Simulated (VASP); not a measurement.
# Zr3N (Pm-3m) in VASP: a series of runs, part 2 of 2

VASP 6.6.1.

### Step 3. Single point, PBE

This run uses another cell than the first one, of 13.63 Å³/atom.

File INCAR:

```
  ALGO = Normal
  EDIFF = 1E-6
  ENCUT = 520
  GGA = PE
  ISIF = 2
  ISMEAR = 0
  LASPH = T
  LCHARG = T
  LELF = T
  LREAL = F
  LVHAR = T
  LWAVE = F
  NBANDS = 28
  NELM = 100
  PREC = Accurate
  SIGMA = 0.1
```

File KPOINTS:

```
k-points
0
Gamma
  6 6 6
```

File POSCAR:

```
Zr3N
1.0
    3.7919236224      0.0000000000      0.0000000000
    0.0000000000      3.7919236224      0.0000000000
    0.0000000000      0.0000000000      3.7919236224
Zr N
3 1
Direct
    0.0000000000      0.5000000000      0.5000000000
    0.5000000000      0.0000000000      0.5000000000
    0.5000000000      0.5000000000      0.0000000000
    0.0000000000      0.0000000000      0.0000000000
```

Potentials or basis: VASP PAW PBE potentials, release 64 (Zr_sv, N).

Launch:

```console
$ cat potpaw_PBE.64/Zr_sv/POTCAR potpaw_PBE.64/N/POTCAR > POTCAR
$ mpirun -np 1 vasp_std > vasp.out
```

OUTCAR:

```text
EDIFF = 1E-6
   ENCUT = 520
   GGA = PE
   ISIF = 2
   ISMEAR = 0
   LASPH = T
   LREAL = F
   NELM = 100
   PREC = Accurate

 ion  position               nearest neighbor table
   1  0.000  0.500  0.500-   2 2.68   3 2.68   4 2.68   3 2.68   4 2.68   2 2.68   4 2.68   4 2.68
                             2 2.68   3 2.68   3 2.68   2 2.68
   2  0.500  0.000  0.500-   1 2.68   3 2.68   4 2.68   3 2.68   4 2.68   1 2.68   3 2.68   3 2.68
                             1 2.68   4 2.68   4 2.68   1 2.68
   3  0.500  0.500  0.000-   1 2.68   2 2.68   4 2.68   1 2.68   2 2.68   2 2.68   4 2.68   2 2.68
                             1 2.68   4 2.68   1 2.68   4 2.68
   4  0.000  0.000  0.000-   1 2.68   2 2.68   3 2.68   1 2.68   2 2.68   1 2.68   3 2.68   1 2.68
                             2 2.68   3 2.68   2 2.68   3 2.68

  LATTYP: Found a simple cubic cell.
 ALAT       =     3.7919236224

  Lattice vectors:

 A1 = (   3.7919236224,   0.0000000000,   0.0000000000)
 A2 = (   0.0000000000,   3.7919236224,   0.0000000000)
 A3 = (   0.0000000000,   0.0000000000,   3.7919236224)

Analysis of symmetry for initial positions (statically):
=====================================================================
 Subroutine PRICEL returns:
 Original cell was already a primitive cell.

 Routine SETGRP: Setting up the symmetry group for a
 simple cubic supercell.

 Subroutine GETGRP returns: Found 48 space group operations
 (whereof 48 operations were pure point group operations)
 out of a pool of 48 trial point group operations.

The static configuration has the point symmetry O_h .

Analysis of symmetry for dynamics (positions and initial velocities):
=====================================================================
 Subroutine PRICEL returns:
 Original cell was already a primitive cell.

 Routine SETGRP: Setting up the symmetry group for a
 simple cubic supercell.

 Subroutine GETGRP returns: Found 48 space group operations
 (whereof 48 operations were pure point group operations)
 out of a pool of 48 trial point group operations.

The dynamic configuration has the point symmetry O_h .

 Subroutine INISYM returns: Found 48 space group operations
 (whereof 48 operations are pure point group operations),
 and found     1 'primitive' translations

----------------------------------------------------------------------------------------

                                     Primitive cell

  volume of cell :      54.5229

  direct lattice vectors                    reciprocal lattice vectors
     3.791923622  0.000000000  0.000000000     0.263718392  0.000000000  0.000000000
     0.000000000  3.791923622  0.000000000     0.000000000  0.263718392  0.000000000
     0.000000000  0.000000000  3.791923622     0.000000000  0.000000000  0.263718392

  length of vectors
     3.791923622  3.791923622  3.791923622     0.263718392  0.263718392  0.263718392

  position of ions in fractional coordinates (direct lattice)
     0.000000000  0.500000000  0.500000000
     0.500000000  0.000000000  0.500000000
     0.500000000  0.500000000  0.000000000
     0.000000000  0.000000000  0.000000000

  ion indices of the primitive-cell ions
   primitive index   ion index
[... 25 lines left out ...]

 Subroutine IBZKPT returns following result:
 ===========================================

 Found     20 irreducible k-points:

 Following reciprocal coordinates:
            Coordinates               Weight
  0.000000  0.000000  0.000000      1.000000
  0.166667  0.000000  0.000000      6.000000
  0.333333  0.000000  0.000000      6.000000
  0.500000  0.000000  0.000000      3.000000
  0.166667  0.166667  0.000000     12.000000
  0.333333  0.166667  0.000000     24.000000
[... 12 lines left out ...]
  0.500000  0.500000  0.333333      6.000000
  0.500000  0.500000  0.500000      1.000000
   k-points           NKPTS =     20   k-points in BZ     NKDIM =     20   number of bands    NBANDS=     28
   number of dos      NEDOS =    301   number of ions     NIONS =      4
   total plane-waves  NPLWV =  21952
   dimension x,y,z NGX =    28 NGY =   28 NGZ =   28
   dimension x,y,z NGXF=    56 NGYF=   56 NGZF=   56
   ions per type =               3   1
   NGX,Y,Z   is equivalent  to a cutoff of  12.28, 12.28, 12.28 a.u.
   NGXF,Y,Z  is equivalent  to a cutoff of  24.55, 24.55, 24.55 a.u.
 SYSTEM =  unknown system
   PREC   = accura    normal or accurate (medium, high low for compatibility)
   ISTART =      0    job   : 0-new  1-cont  2-samecut
   ICHARG =      2    charge: 1-file 2-atom 10-const
   ISPIN  =      1    spin polarized calculation?
   LNONCOLLINEAR =      F non collinear calculations
   LSORBIT =      F    spin-orbit coupling
   LASPH  =      T    aspherical Exc in radial PAW
   ENCUT  =  520.0 eV  38.22 Ry    6.18 a.u.   7.05  7.05  7.05*2*pi/ulx,y,z
   NELM   =    100;   NELMIN=  2; NELMDL= -5     # of ELM steps
   EDIFF  = 0.1E-05   stopping-criterion for ELM
   LREAL  =      F    real-space projection
   EDIFFG = 0.1E-04   stopping-criterion for IOM
   NSW    =      0    number of steps for IOM
   IBRION =     -1    ionic relax: 0-MD 1-quasi-New 2-CG
   NFREE  =      0    steps in history (QN), initial steepest desc. (CG)
   ISIF   =      2    stress and relaxation
   ISYM   =      2    0-nonsym 1-usesym 2-fastsym
   POTIM  = 0.5000    time-step for ionic-motion
   TEBEG  =    0.0;   TEEND  =   0.0 temperature during run
   PSTRESS=    0.0 pullay stress
   NELECT =      41.0000    total number of electrons
   NUPDOWN=      -1.0000    fix difference up-down
   EMIN   =  10.00;   EMAX   =-10.00  energy-range for DOS
   EFERMI =   0.00;   METHOD = LEGACY
   ISMEAR =     0;   SIGMA  =   0.10  broadening in eV -4-tet -1-fermi 0-gaus
   EFERMI_NEDOS =   21; number of points for ismear=-14 and -15
   IALGO  =     38    algorithm
   IMIX   =      4    mixing-type and parameters
     AMIX     =   0.40;   BMIX     =  1.00
     AMIX_MAG =   1.60;   BMIX_MAG =  1.00
  volume/ion in A,a.u.               =      13.63        91.98
  Fermi-wavevector in a.u.,A,eV,Ry     =   1.488709  2.813252 30.153981  2.216255
  Thomas-Fermi vector in A             =   2.601710
   LORBIT       =      0    0 simple, 1 ext, 2 COOP (PROOUT), +10 PAW based schemes
   GGA     = PE    functional components
   LHFCALC =     F    Hartree Fock is set to
   AEXX    =    0.0000 exact exchange contribution
   IVDW    =     0    specifies the selected vdW correction
   LEPSILON=     F    determine dielectric tensor
   LRPA    =     F    only Hartree local field effects (RPA)
 non-spin polarized calculation
 Gauss-broadening in eV      SIGMA  =   0.10
  energy-cutoff  :      520.00
  volume of cell :       54.52
 maximum number of plane-waves:      1492
   NGX = 15   NGY = 15   NGZ = 15

 number of electron      41.0000000 magnetization

 Free energy of the ion-electron system (eV)
  ---------------------------------------------------
  ext. energy  EPLUGINS =         0.00000000
  ---------------------------------------------------
  free energy    TOTEN  =       -29.96896032 eV

  energy without entropy =      -29.94985880  energy(sigma->0) =      -29.95940956

 E-fermi :  13.2394     XC(G=0): -12.8737

 val. band max:       13.2007225644   @ k =   0.5000   0.3333   0.1667
 cond. band min:      13.2522252392   @ k =   0.3333   0.3333   0.3333
 fundamental gap:      0.0515026748
 Fermi energy:        13.2393965339

 k-point     1 :       0.0000    0.0000    0.0000
  band No.  band energies     occupation
      1     -35.6292      2.00000
      2     -34.6106      2.00000
      3     -34.6106      2.00000
      4     -14.7185      2.00000
      5     -14.7185      2.00000
      6     -14.7185      2.00000
[... 609 lines left out ...]
     27      18.0316      0.00000
     28      18.0480      0.00000

------------------------ aborting loop because EDIFF is reached ----------------------------------------

  FORCE on cell =-STRESS in cart. coord.  units (eV):
  Direction    XX          YY          ZZ          XY          YZ          ZX
  --------------------------------------------------------------------------------------
  -------------------------------------------------------------------------------------
  Total       12.4826271     12.4826271     12.4826271      0.0000000      0.0000000      0.0000000
  in kB      366.8071867    366.8071867    366.8071867      0.0000000      0.0000000      0.0000000
  external PRESSURE =     366.8071867 kB  Pullay stress =       0.0000000 kB

 VOLUME and BASIS-vectors are now :
 -----------------------------------------------------------------------------
  energy-cutoff  :      520.00
  volume of cell :       54.52
      direct lattice vectors                 reciprocal lattice vectors
     3.791923622  0.000000000  0.000000000     0.263718392  0.000000000  0.000000000
     0.000000000  3.791923622  0.000000000     0.000000000  0.263718392  0.000000000
     0.000000000  0.000000000  3.791923622     0.000000000  0.000000000  0.263718392

 POSITION                                       TOTAL-FORCE (eV/Angst)
 -----------------------------------------------------------------------------------
      0.00000      1.89596      1.89596         0.000000      0.000000      0.000000
      1.89596      0.00000      1.89596         0.000000      0.000000      0.000000
      1.89596      1.89596      0.00000         0.000000      0.000000      0.000000
      0.00000      0.00000      0.00000         0.000000      0.000000      0.000000
 -----------------------------------------------------------------------------------
    total drift:                                0.000000      0.000000      0.000000

  FREE ENERGIE OF THE ION-ELECTRON SYSTEM (eV)
  ---------------------------------------------------
  free  energy   TOTEN  =       -29.9689603193 eV

  energy  without entropy=      -29.9498587988  energy(sigma->0) =      -29.95940956
```

OSZICAR:

```text
N       E                     dE             d eps       ncg     rms          rms(c)
DAV:   1     0.408176925482E+03    0.40818E+03   -0.22330E+04  1120   0.150E+03
DAV:   2     0.138307990643E+01   -0.40679E+03   -0.39629E+03  1232   0.447E+02
DAV:   3    -0.300162215876E+02   -0.31399E+02   -0.30858E+02  1976   0.950E+01
DAV:   4    -0.313005203886E+02   -0.12843E+01   -0.12774E+01  1472   0.191E+01
DAV:   5    -0.313292679492E+02   -0.28748E-01   -0.28724E-01  1616   0.278E+00    0.365E+01
DAV:   6    -0.301224489654E+02    0.12068E+01   -0.52525E+00  1380   0.122E+01    0.181E+01
DAV:   7    -0.300070671335E+02    0.11538E+00   -0.19108E+00  1580   0.640E+00    0.737E+00
DAV:   8    -0.299650120066E+02    0.42055E-01   -0.32957E-01  1576   0.314E+00    0.109E+00
DAV:   9    -0.299692283330E+02   -0.42163E-02   -0.56235E-02  1484   0.137E+00    0.428E-01
DAV:  10    -0.299690347498E+02    0.19358E-03   -0.40505E-03  1412   0.403E-01    0.113E-01
DAV:  11    -0.299689670090E+02    0.67741E-04   -0.27118E-04  1612   0.100E-01    0.280E-02
DAV:  12    -0.299689625013E+02    0.45078E-05   -0.15580E-05  1528   0.293E-02    0.116E-02
DAV:  13    -0.299689608284E+02    0.16728E-05   -0.13761E-06   888   0.986E-03    0.410E-03
DAV:  14    -0.299689603193E+02    0.50912E-06   -0.36710E-07   772   0.510E-03
   1 F= -.29968960E+02 E0= -.29959410E+02  d E =-.191015E-01
```

stdout:

```text
POSCAR found type information on POSCAR ZrN
 POSCAR found :  2 types and       4 ions
 scaLAPACK will be used
 LDA part: xc-table for (Slater+PW92), standard interpolation
 POSCAR, INCAR and KPOINTS ok, starting setup
 FFT: planning ... GRIDC
 FFT: planning ... GRID_SOFT
 FFT: planning ... GRID
 WAVECAR not read
 entering main loop
```

It took 13 s on 1 thread of Intel Xeon 6975P-C (Granite Rapids), shared host; peak memory 0.16 GiB.

Results:

- Free energy: -29.9690 eV
- Pressure: 36.7 GPa
- Band gap on the k mesh: zero (an odd number of electrons rules out a gap without spin polarisation)

Caveat: the cell stands under pressure.

The gap in the log of VASP goes by the Fermi energy; the results here count the filled bands.